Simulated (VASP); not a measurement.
# Se (R-3m) in VASP: relaxation of cell and atoms with PBE

Aim: the relaxation of cell and atoms of Se with PBE.

Everything below comes from runs of VASP 6.6.1. Logs are shortened: lines on timing, memory, paths and dates and some standing lists are left out, and cuts for length are marked.

### Step 1. The cell of the first run

It takes space group R-3m (No. 166, trigonal). The conventional cell has a = 2.561 Å, b = 2.561 Å, c = 6.216 Å, α = 90.00°, β = 90.00°, γ = 120.00°. Se (site symmetry -3m) has 12 Se at 2.55 to 2.56 Å within 3.4 Å.

This isn't the form of Se at room conditions, which is trigonal, of chains.

### Step 2. Relaxation of cell and atoms, PBE, target pressure 130 GPa, at which the enthalpy is minimised

Contents of INCAR:

```
PREC = Accurate
ENCUT = 600
EDIFF = 1E-6
ISMEAR = -1
SIGMA = 0.08
LREAL = False
LASPH = True
NELM = 80
ALGO = Normal
ISIF = 3
LWAVE = False
LCHARG = False
GGA = PE
IBRION = 2
NSW = 32
EDIFFG = -0.005
PSTRESS = 1300.0
```

Contents of KPOINTS:

```
Automatic mesh
0
Gamma
  14 14 14
```

Contents of POSCAR:

```
Se
1.0
    1.2804929419     -0.7392929447      4.1438381200
    0.0000000000      1.4785858894      4.1438381200
   -1.2804929419     -0.7392929447      4.1438381200
Se
2
Direct
    0.2500000381      0.2500000381      0.2500000381
   -0.2500000381     -0.2500000381     -0.2500000381
```

Potentials or basis: VASP PAW PBE potentials, release 64 (Se).

Command:

```
> cat potpaw_PBE.64/Se/POTCAR > POTCAR
> mpirun -np 1 vasp_std > vasp.out
```

OUTCAR:

```text
PREC = Accurate
   ENCUT = 600
   EDIFF = 1E-6
   ISMEAR = -1
   LREAL = False
   LASPH = True
   NELM = 80
   ISIF = 3
   GGA = PE
   IBRION = 2
   NSW = 32
   EDIFFG = -0.005
   PSTRESS = 1300.0

 ion  position               nearest neighbor table
   1  0.250  0.250  0.250-   2 2.55   2 2.55   2 2.55   2 2.55   2 2.55   2 2.55
   2  0.750  0.750  0.750-   1 2.55   1 2.55   1 2.55   1 2.55   1 2.55   1 2.55

  LATTYP: Found a trigonal (rhomboedric) cell.
 ALAT       =     4.3997284686
 COS(alpha) =     0.8305925036

  Lattice vectors:

 A1 = (   1.2804929419,  -0.7392929447,   4.1438381200)
 A2 = (   0.0000000000,   1.4785858894,   4.1438381200)
 A3 = (  -1.2804929419,  -0.7392929447,   4.1438381200)

Analysis of symmetry for initial positions (statically):
=====================================================================
 Subroutine PRICEL returns following result:

  LATTYP: Found a trigonal (rhomboedric) cell.
 ALAT       =     2.5454014907
 COS(alpha) =     0.4938583827

  Lattice vectors:

 A1 = (   1.2804929419,   0.7392929447,   2.0719200073)
 A2 = (  -1.2804929419,   0.7392929447,   2.0719181127)
 A3 = (   0.0000000000,  -1.4785858894,   2.0719200073)

   2 primitive cells build up your supercell.

 Routine SETGRP: Setting up the symmetry group for a
 trigonal (rhombohedral) supercell.

 Subroutine GETGRP returns: Found 12 space group operations
 (whereof 12 operations were pure point group operations)
 out of a pool of 12 trial point group operations.

The static configuration has the point symmetry D_3d.

Analysis of symmetry for dynamics (positions and initial velocities):
=====================================================================
 Subroutine PRICEL returns following result:

  LATTYP: Found a trigonal (rhomboedric) cell.
 ALAT       =     2.5454014907
 COS(alpha) =     0.4938583827

  Lattice vectors:

 A1 = (   1.2804929419,   0.7392929447,   2.0719200073)
 A2 = (  -1.2804929419,   0.7392929447,   2.0719181127)
 A3 = (   0.0000000000,  -1.4785858894,   2.0719200073)

   2 primitive cells build up your supercell.

 Routine SETGRP: Setting up the symmetry group for a
 trigonal (rhombohedral) supercell.

 Subroutine GETGRP returns: Found 12 space group operations
 (whereof 12 operations were pure point group operations)
 out of a pool of 12 trial point group operations.

The dynamic configuration has the point symmetry D_3d.
[... 109 lines left out ...]
   NUPDOWN=      -1.0000    fix difference up-down
   EMIN   =  10.00;   EMAX   =-10.00  energy-range for DOS
   EFERMI =   0.00;   METHOD = LEGACY
   ISMEAR =    -1;   SIGMA  =   0.08  broadening in eV -4-tet -1-fermi 0-gaus
   EFERMI_NEDOS =   21; number of points for ismear=-14 and -15
   IALGO  =     38    algorithm
   IMIX   =      4    mixing-type and parameters
     AMIX     =   0.40;   BMIX     =  1.00
     AMIX_MAG =   1.60;   BMIX_MAG =  1.00
  volume/ion in A,a.u.               =      11.77        79.42
  Fermi-wavevector in a.u.,A,eV,Ry     =   1.307834  2.471448 23.271813  1.710430
  Thomas-Fermi vector in A             =   2.438542
   LORBIT       =      0    0 simple, 1 ext, 2 COOP (PROOUT), +10 PAW based schemes
   GGA     = PE    functional components
   LHFCALC =     F    Hartree Fock is set to
   AEXX    =    0.0000 exact exchange contribution
   IVDW    =     0    specifies the selected vdW correction
   LEPSILON=     F    determine dielectric tensor
   LRPA    =     F    only Hartree local field effects (RPA)
 conjugate gradient relaxation of ions
 non-spin polarized calculation
  energy-cutoff  :      600.00
  volume of cell :       23.54
 maximum number of plane-waves:       799
   NGX = 17   NGY = 17   NGZ = 17

--------------------------------------- Ionic step        1  -------------------------------------------

 number of electron      12.0000001 magnetization

 Free energy of the ion-electron system (eV)
  ---------------------------------------------------
  ext. energy  EPLUGINS =         0.00000000
  ---------------------------------------------------
  free energy    TOTEN  =        -1.28585665 eV

  energy without entropy =       -1.26898138  energy(sigma->0) =       -1.27741901

------------------------ aborting loop because EDIFF is reached ----------------------------------------

  FORCE on cell =-STRESS in cart. coord.  units (eV):
  Direction    XX          YY          ZZ          XY          YZ          ZX
  --------------------------------------------------------------------------------------
  -------------------------------------------------------------------------------------
  Total       19.2992307     19.2992307     19.3104299      0.0000000     -0.0000000      0.0000000
  in kB     1313.7199610   1313.7199610   1314.4823012      0.0000000     -0.0000000      0.0000000
  external PRESSURE =      13.9740744 kB  Pullay stress =    1300.0000000 kB
[... 63 lines left out ...]
--------------------------------------- Ionic step        3  -------------------------------------------

 number of electron      12.0000001 magnetization

 Free energy of the ion-electron system (eV)
  ---------------------------------------------------
  ext. energy  EPLUGINS =         0.00000000
  ---------------------------------------------------
  free energy    TOTEN  =        -1.33667091 eV

  energy without entropy =       -1.31978374  energy(sigma->0) =       -1.32822732

 E-fermi :  13.7317     XC(G=0): -13.2544

 val. band max:       13.7289052603   @ k =  -0.4286   0.2143   0.2143
 cond. band min:      13.7334776671   @ k =  -0.2857   0.2857   0.2857
 fundamental gap:      0.0045724068
 Fermi energy:        13.7317360738

 k-point     1 :       0.0000    0.0000    0.0000
  band No.  band energies     occupation
      1      -8.8999      2.00000
      2      -1.5373      2.00000
      3       1.3965      2.00000
      4      17.7985      0.00000
      5      17.7985      0.00000
      6      20.7227      0.00000
      7      20.7227      0.00000
      8      21.0225      0.00000
      9      25.3725      0.00000
     10      25.3792      0.00000
[... 287 lines left out ...]
 k-point    24 :       0.2857    0.1429    0.0000
  band No.  band energies     occupation
      1      -6.8914      2.00000
      2      -1.0317      2.00000
      3       4.7055      2.00000
      4      10.1055      2.00000
      5      12.5028      2.00000
      6      13.0744      1.99946
      7      15.4369      0.00000
      8      19.4451      0.00000
      9      24.0229      0.00000
     10      25.1266      0.00000

 [... further k-points ...]

------------------------ aborting loop because EDIFF is reached ----------------------------------------

  FORCE on cell =-STRESS in cart. coord.  units (eV):
  Direction    XX          YY          ZZ          XY          YZ          ZX
  --------------------------------------------------------------------------------------
  -------------------------------------------------------------------------------------
  Total       19.1464843     19.1464843     19.1541186      0.0000000      0.0000000      0.0000000
  in kB     1299.8818060   1299.8818060   1300.4001116      0.0000000      0.0000000      0.0000000
  external PRESSURE =       0.0545745 kB  Pullay stress =    1300.0000000 kB
[... 21 lines left out ...]
  energy  without entropy=       -1.3197837351  energy(sigma->0) =       -1.32822732

  enthalpy is  TOTEN    =        17.8115543350 eV   P V=       19.1482252409

 reached required accuracy - stopping structural energy minimisation
```

OSZICAR:

```text
N       E                     dE             d eps       ncg     rms          rms(c)
DAV:   1     0.590028562096E+02    0.59003E+02   -0.66626E+03  5760   0.124E+03
[... 18 lines left out ...]
   2 F= 0.17817274E+02 E0= 0.17825740E+02  d E =0.545285E-02
       N       E                     dE             d eps       ncg     rms          rms(c)
DAV:   1    -0.133932722108E+01    0.22619E+00   -0.87509E-02  5948   0.221E+00    0.422E-01
DAV:   2    -0.133746775308E+01    0.18595E-02   -0.15138E-03  6146   0.381E-01    0.240E-01
DAV:   3    -0.133666844506E+01    0.79931E-03   -0.16528E-03  5908   0.297E-01    0.507E-02
DAV:   4    -0.133667113757E+01   -0.26925E-05   -0.15102E-05  5966   0.424E-02    0.681E-03
DAV:   5    -0.133667090586E+01    0.23171E-06   -0.12375E-06  3756   0.849E-03
   3 F= 0.17811554E+02 E0= 0.17819998E+02  d E =-.266384E-03
```

Run time: 5.4 min. Hardware: 1 thread of Intel Xeon 8259CL, shared host; peak memory 0.27 GiB.

Results:

```
Free energy                                                : -1.3367 eV
Relaxed volume                                             : 11.80 Å³/atom
Relaxed cell                                               : a = 4.404 Å, b = 4.404 Å, c = 4.404 Å, α = 33.84°, β = 33.84°, γ = 33.84°
Space group after relaxing (to 0.1 Å)                      : Fm-3m (No. 225)
Energy change on relaxing (the run minimises the enthalpy) : -25.4 meV/atom
Ionic steps                                                : 3
Pressure after relaxing                                    : 130.0 GPa
Band gap on the k mesh                                     : zero (bands 6 and 7 overlap by 11.47 eV)
```

Step by step:
```tsv
step	energy change (eV)	largest force (eV/Å)	pressure (GPa)	volume (Å³)
1	0.0000	0.0000	131.40	23.54
2	-0.2797	0.0000	123.74	23.89
3	-0.0508	0.0000	130.01	23.60
```

Final structure:
```yaml
crystal:
  lattice:
    - [1.28160, -0.73993, 4.14762]
    - [0.00000, 1.47987, 4.14762]
    - [-1.28160, -0.73993, 4.14762]
  atoms:
    - { symbol: Se, position: [0.25000, 0.25000, 0.25000] }
    - { symbol: Se, position: [0.75000, 0.75000, 0.75000] }
```

Caveat: the cell is relaxed towards a set pressure, so the run minimises the enthalpy, not the energy.
